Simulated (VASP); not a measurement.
# Al2Cu (P4/mmm) in VASP: single point with PBEsol

Aim: the single point of Al2Cu with PBEsol.

Everything below comes from runs of VASP 6.6.1. Logs are shortened: lines on timing, memory, paths and dates and some standing lists are left out, and cuts for length are marked.

**1. The cell of the first run**

The structure is tetragonal, space group P4/mmm (No. 123). Conventional cell: a = 4.105 Å, b = 4.105 Å, c = 2.891 Å, α = 90.00°, β = 90.00°, γ = 90.00°. Within 3.3 Å of Al (site symmetry mmm) lie 4 Cu at 2.51 Å and 6 Al at 2.89 to 2.90 Å. Cu (site symmetry 4/mmm) has 8 Al at 2.51 Å and 2 Cu at 2.89 Å within 3.3 Å.

**2. Single point, PBEsol**

Input file INCAR:

```
SYSTEM = Al2Cu
  PREC = Accurate
  ENCUT = 600
  EDIFF = 1E-6
  ISMEAR = -4
  SIGMA = 0.1
  LREAL = .FALSE.
  LASPH = .TRUE.
  NELM = 120
  ALGO = Normal
  ISIF = 2
  LWAVE = .FALSE.
  LCHARG = .TRUE.
  GGA = PS
  LELF = .TRUE.
  LVHAR = .TRUE.
  NBANDS = 16
  GGA_COMPAT = .FALSE.
```

Input file KPOINTS:

```
Automatic mesh
0
G
  9 9 13
  0 0 0
```

Input file POSCAR:

```
Al2Cu
1.0
    4.1051820000      0.0000000000      0.0000000000
    0.0000000000      4.1051820000      0.0000000000
    0.0000000000      0.0000000000      2.8913130000
Al Cu
2 1
Direct
    0.5000000000      0.0000000000      0.5000000000
    0.0000000000      0.5000000000      0.5000000000
    0.0000000000      0.0000000000      0.0000000000
```

Potentials or basis: VASP PAW PBE potentials, release 64 (Al, Cu).

On the command line:

```sh
$ cat potpaw_PBE.64/Al/POTCAR potpaw_PBE.64/Cu/POTCAR > POTCAR
$ mpirun -np 1 vasp_std > vasp.out
```

OUTCAR:

```text
SYSTEM = Al2Cu
   PREC = Accurate
   ENCUT = 600
   EDIFF = 1E-6
   ISMEAR = -4
   LREAL = .FALSE.
   LASPH = .TRUE.
   NELM = 120
   ISIF = 2
   GGA = PS

 ion  position               nearest neighbor table
   1  0.500  0.000  0.500-   3 2.51   3 2.51   3 2.51   3 2.51   2 2.90   2 2.90   2 2.90   2 2.90

   2  0.000  0.500  0.500-   3 2.51   3 2.51   3 2.51   3 2.51   1 2.90   1 2.90   1 2.90   1 2.90

   3  0.000  0.000  0.000-   1 2.51   2 2.51   1 2.51   2 2.51   2 2.51   2 2.51   1 2.51   1 2.51

  LATTYP: Found a simple tetragonal cell.
 ALAT       =     4.1051820000
 C/A-ratio  =     0.7043081159

  Lattice vectors:

 A1 = (   4.1051820000,   0.0000000000,   0.0000000000)
 A2 = (   0.0000000000,   4.1051820000,   0.0000000000)
 A3 = (   0.0000000000,   0.0000000000,   2.8913130000)

Analysis of symmetry for initial positions (statically):
=====================================================================
 Subroutine PRICEL returns:
 Original cell was already a primitive cell.

 Routine SETGRP: Setting up the symmetry group for a
 simple tetragonal supercell.

 Subroutine GETGRP returns: Found 16 space group operations
 (whereof 16 operations were pure point group operations)
 out of a pool of 16 trial point group operations.

The static configuration has the point symmetry D_4h.

Analysis of symmetry for dynamics (positions and initial velocities):
=====================================================================
 Subroutine PRICEL returns:
 Original cell was already a primitive cell.

 Routine SETGRP: Setting up the symmetry group for a
 simple tetragonal supercell.

 Subroutine GETGRP returns: Found 16 space group operations
 (whereof 16 operations were pure point group operations)
 out of a pool of 16 trial point group operations.

The dynamic configuration has the point symmetry D_4h.

 Subroutine INISYM returns: Found 16 space group operations
 (whereof 16 operations are pure point group operations),
 and found     1 'primitive' translations

----------------------------------------------------------------------------------------

                                     Primitive cell

  volume of cell :      48.7259

  direct lattice vectors                    reciprocal lattice vectors
     4.105182000  0.000000000  0.000000000     0.243594559  0.000000000  0.000000000
     0.000000000  4.105182000  0.000000000     0.000000000  0.243594559  0.000000000
     0.000000000  0.000000000  2.891313000     0.000000000  0.000000000  0.345863627

  length of vectors
     4.105182000  4.105182000  2.891313000     0.243594559  0.243594559  0.345863627

  position of ions in fractional coordinates (direct lattice)
     0.500000000  0.000000000  0.500000000
     0.000000000  0.500000000  0.500000000
     0.000000000  0.000000000  0.000000000

  ion indices of the primitive-cell ions
   primitive index   ion index
                 1           1
                 2           2
                 3           3

----------------------------------------------------------------------------------------

 KPOINTS: Automatic mesh

Automatic generation of k-mesh.
 Grid dimensions read from file:
 generate k-points for:    9    9   13

 Generating k-lattice:

  Cartesian coordinates                     Fractional coordinates (reciprocal lattice)
     0.027066062  0.000000000  0.000000000     0.111111111  0.000000000  0.000000000
     0.000000000  0.027066062  0.000000000     0.000000000  0.111111111  0.000000000
     0.000000000  0.000000000  0.026604894     0.000000000  0.000000000  0.076923077

  Length of vectors
     0.027066062  0.027066062  0.026604894

  Shift w.r.t. Gamma in fractional coordinates (k-lattice)
     0.000000000  0.000000000  0.000000000

 TETIRR: Found   1557 inequivalent tetrahedra from     6318

 Subroutine IBZKPT returns following result:
 ===========================================

 Found    105 irreducible k-points:

 Following reciprocal coordinates:
            Coordinates               Weight
  0.000000  0.000000  0.000000      1.000000
  0.111111  0.000000  0.000000      4.000000
  0.222222  0.000000  0.000000      4.000000
  0.333333  0.000000  0.000000      4.000000
  0.444444  0.000000  0.000000      4.000000
  0.111111  0.111111  0.000000      4.000000
[... 16 lines left out ...]
  0.333333  0.111111  0.076923     16.000000
  0.444444  0.111111  0.076923     16.000000
 [... further k-points ...]
   k-points           NKPTS =    105   k-points in BZ     NKDIM =    105   number of bands    NBANDS=     16
   number of dos      NEDOS =    301   number of ions     NIONS =      3
   total plane-waves  NPLWV =  31104
   dimension x,y,z NGX =    36 NGY =   36 NGZ =   24
   dimension x,y,z NGXF=    72 NGYF=   72 NGZF=   48
   ions per type =               2   1
   NGX,Y,Z   is equivalent  to a cutoff of  14.58, 14.58, 13.80 a.u.
   NGXF,Y,Z  is equivalent  to a cutoff of  29.16, 29.16, 27.60 a.u.
 SYSTEM =  Al2Cu
   PREC   = accura    normal or accurate (medium, high low for compatibility)
   ISTART =      0    job   : 0-new  1-cont  2-samecut
   ICHARG =      2    charge: 1-file 2-atom 10-const
   ISPIN  =      1    spin polarized calculation?
   LNONCOLLINEAR =      F non collinear calculations
   LSORBIT =      F    spin-orbit coupling
   LASPH  =      T    aspherical Exc in radial PAW
   ENCUT  =  600.0 eV  44.10 Ry    6.64 a.u.   8.20  8.20  5.77*2*pi/ulx,y,z
   NELM   =    120;   NELMIN=  2; NELMDL= -5     # of ELM steps
   EDIFF  = 0.1E-05   stopping-criterion for ELM
   LREAL  =      F    real-space projection
   EDIFFG = 0.1E-04   stopping-criterion for IOM
   NSW    =      0    number of steps for IOM
   IBRION =     -1    ionic relax: 0-MD 1-quasi-New 2-CG
   NFREE  =      0    steps in history (QN), initial steepest desc. (CG)
   ISIF   =      2    stress and relaxation
   ISYM   =      2    0-nonsym 1-usesym 2-fastsym
   POTIM  = 0.5000    time-step for ionic-motion
   TEBEG  =    0.0;   TEEND  =   0.0 temperature during run
   PSTRESS=    0.0 pullay stress
   NELECT =      17.0000    total number of electrons
   NUPDOWN=      -1.0000    fix difference up-down
   EMIN   =  10.00;   EMAX   =-10.00  energy-range for DOS
   EFERMI =   0.00;   METHOD = LEGACY
   ISMEAR =    -4;   SIGMA  =   0.10  broadening in eV -4-tet -1-fermi 0-gaus
   EFERMI_NEDOS =   21; number of points for ismear=-14 and -15
   IALGO  =     38    algorithm
   IMIX   =      4    mixing-type and parameters
     AMIX     =   0.40;   BMIX     =  1.00
     AMIX_MAG =   1.60;   BMIX_MAG =  1.00
  volume/ion in A,a.u.               =      16.24       109.61
  Fermi-wavevector in a.u.,A,eV,Ry     =   1.152492  2.177894 18.071765  1.328237
  Thomas-Fermi vector in A             =   2.289142
   LORBIT       =      0    0 simple, 1 ext, 2 COOP (PROOUT), +10 PAW based schemes
   GGA     = PS    functional components
   LHFCALC =     F    Hartree Fock is set to
   AEXX    =    0.0000 exact exchange contribution
   IVDW    =     0    specifies the selected vdW correction
   LEPSILON=     F    determine dielectric tensor
   LRPA    =     F    only Hartree local field effects (RPA)
 non-spin polarized calculation
 Fermi weights with tetrahedron method witout Bloechl corrections
  energy-cutoff  :      600.00
  volume of cell :       48.73
 maximum number of plane-waves:      1652
 NGX is ok and might be reduce to    36

 number of electron      16.9999992 magnetization

 Free energy of the ion-electron system (eV)
  ---------------------------------------------------
  ext. energy  EPLUGINS =         0.00000000
  ---------------------------------------------------
  free energy    TOTEN  =       -12.46712170 eV

  energy without entropy =      -12.46712170  energy(sigma->0) =      -12.46712170

 E-fermi :   7.0124     XC(G=0): -10.4866

 val. band max:        7.3031908031   @ k =   0.4444   0.0000   0.2308
 cond. band min:       6.9028984751   @ k =   0.0000   0.0000   0.3077
 fundamental gap:     -0.4002923281
 Fermi energy:         7.0124283647

 k-point     1 :       0.0000    0.0000    0.0000
  band No.  band energies     occupation
      1      -3.4626      2.00000
      2       1.6535      2.00000
      3       2.1638      2.00000
      4       2.8138      2.00000
      5       3.0027      2.00000
      6       3.0027      2.00000
[... 8 lines left out ...]
     15      14.1789      0.00000
     16      19.4231      0.00000

 k-point     2 :       0.1111    0.0000    0.0000
  band No.  band energies     occupation
      1      -3.3587      2.00000
      2       1.5916      2.00000
      3       2.1396      2.00000
      4       2.7832      2.00000
      5       2.9988      2.00000
      6       3.0032      2.00000
[... 8 lines left out ...]
     15      15.5441      0.00000
     16      19.0317      0.00000

 k-point     3 :       0.2222    0.0000    0.0000
  band No.  band energies     occupation
      1      -3.0525      2.00000
      2       1.2269      2.00000
      3       2.0909      2.00000
      4       2.7148      2.00000
      5       2.9892      2.00000
      6       3.0047      2.00000
[... 8 lines left out ...]
     15      17.5295      0.00000
     16      18.1229      0.00000

 k-point     4 :       0.3333    0.0000    0.0000
  band No.  band energies     occupation
      1      -2.5694      2.00000
      2       0.4088      2.00000
      3       2.0829      2.00000
      4       2.6487      2.00000
      5       2.8292      2.00000
      6       2.9783      2.00000
[... 8 lines left out ...]
     15      17.1255      0.00000
     16      19.1621      0.00000

 k-point     5 :       0.4444    0.0000    0.0000
  band No.  band energies     occupation
      1      -2.0305      2.00000
      2      -0.4005      2.00000
      3       2.0950      2.00000
      4       2.6103      2.00000
      5       2.7516      2.00000
      6       2.9713      2.00000
[... 8 lines left out ...]
     15      16.4466      0.00000
     16      18.2372      0.00000

 k-point     6 :       0.1111    0.1111    0.0000
  band No.  band energies     occupation
      1      -3.2547      2.00000
      2       1.5564      2.00000
      3       2.1054      2.00000
      4       2.7435      2.00000
      5       2.9991      2.00000
      6       2.9997      2.00000
[... 8 lines left out ...]
     15      16.2713      0.00000
     16      18.8495      0.00000
[... 267 lines left out ...]
 k-point    21 :       0.1111    0.1111    0.0769
  band No.  band energies     occupation
      1      -3.1477      2.00000
      2       1.5949      2.00000
      3       2.1488      2.00000
      4       2.7488      2.00000
      5       2.8890      2.00000
      6       2.9013      2.00000
[... 8 lines left out ...]
     15      16.9232      0.00000
     16      17.6044      0.00000

 k-point    22 :       0.2222    0.1111    0.0769
  band No.  band energies     occupation
      1      -2.8417      2.00000
      2       1.3148      2.00000
      3       2.0776      2.00000
      4       2.6690      2.00000
      5       2.8535      2.00000
      6       2.9095      2.00000
[... 8 lines left out ...]
     15      16.7515      0.00000
     16      18.0019      0.00000

 k-point    23 :       0.3333    0.1111    0.0769
  band No.  band energies     occupation
      1      -2.3582      2.00000
      2       0.5594      2.00000
      3       2.0759      2.00000
      4       2.6096      2.00000
      5       2.7946      2.00000
      6       2.9167      2.00000
[... 8 lines left out ...]
     15      17.3439      0.00000
     16      19.3102      0.00000

 k-point    24 :       0.4444    0.1111    0.0769
  band No.  band energies     occupation
      1      -1.8152      2.00000
      2      -0.2341      2.00000
      3       2.1049      2.00000
      4       2.5813      2.00000
      5       2.7601      2.00000
      6       2.9207      2.00000
[... 8 lines left out ...]
     15      17.4336      0.00000
     16      19.1425      0.00000

 [... further k-points ...]

------------------------ aborting loop because EDIFF is reached ----------------------------------------

  FORCE on cell =-STRESS in cart. coord.  units (eV):
  Direction    XX          YY          ZZ          XY          YZ          ZX
  --------------------------------------------------------------------------------------
  -------------------------------------------------------------------------------------
  Total       -0.5107718     -0.5107718     -0.9054946      0.0000000      0.0000000      0.0000000
  in kB      -16.7949065    -16.7949065    -29.7739544      0.0000000      0.0000000      0.0000000
  external PRESSURE =     -21.1212558 kB  Pullay stress =       0.0000000 kB

 VOLUME and BASIS-vectors are now :
 -----------------------------------------------------------------------------
  energy-cutoff  :      600.00
  volume of cell :       48.73
      direct lattice vectors                 reciprocal lattice vectors
     4.105182000  0.000000000  0.000000000     0.243594559  0.000000000  0.000000000
     0.000000000  4.105182000  0.000000000     0.000000000  0.243594559  0.000000000
     0.000000000  0.000000000  2.891313000     0.000000000  0.000000000  0.345863627

 POSITION                                       TOTAL-FORCE (eV/Angst)
 -----------------------------------------------------------------------------------
      2.05259      0.00000      1.44566         0.000000      0.000000      0.000000
      0.00000      2.05259      1.44566         0.000000      0.000000      0.000000
      0.00000      0.00000      0.00000         0.000000      0.000000      0.000000
 -----------------------------------------------------------------------------------
    total drift:                                0.000000     -0.000000     -0.000000

  FREE ENERGIE OF THE ION-ELECTRON SYSTEM (eV)
  ---------------------------------------------------
  free  energy   TOTEN  =       -12.4671216989 eV

  energy  without entropy=      -12.4671216989  energy(sigma->0) =      -12.46712170
```

Wall time 62 s (1 thread of Intel Xeon 8481C, shared host); peak memory 0.25 GiB.

Results:

- Free energy: -12.4671 eV
- Pressure: -2.1 GPa
- Band gap on the k mesh: zero (an odd number of electrons rules out a gap without spin polarisation)

Stress tensor (GPa, compression positive):
```
-1.68  0.00  0.00
 0.00 -1.68  0.00
 0.00  0.00 -2.98
```

Levels at points of the mesh, in eV from the Fermi level:
| k point | band 6 | band 7 | band 8 | band 9 | band 10 | band 11 |
| --- | --- | --- | --- | --- | --- | --- |
| (0.00, 0.00, 0.00) | -4.01 | -2.32 | -2.32 | -0.04 | 0.92 | 5.99 |

Caveat: the PAW data sets were made with another functional, which shifts forces and pressure a little; tetrahedron occupations give inexact forces and stress in metals.
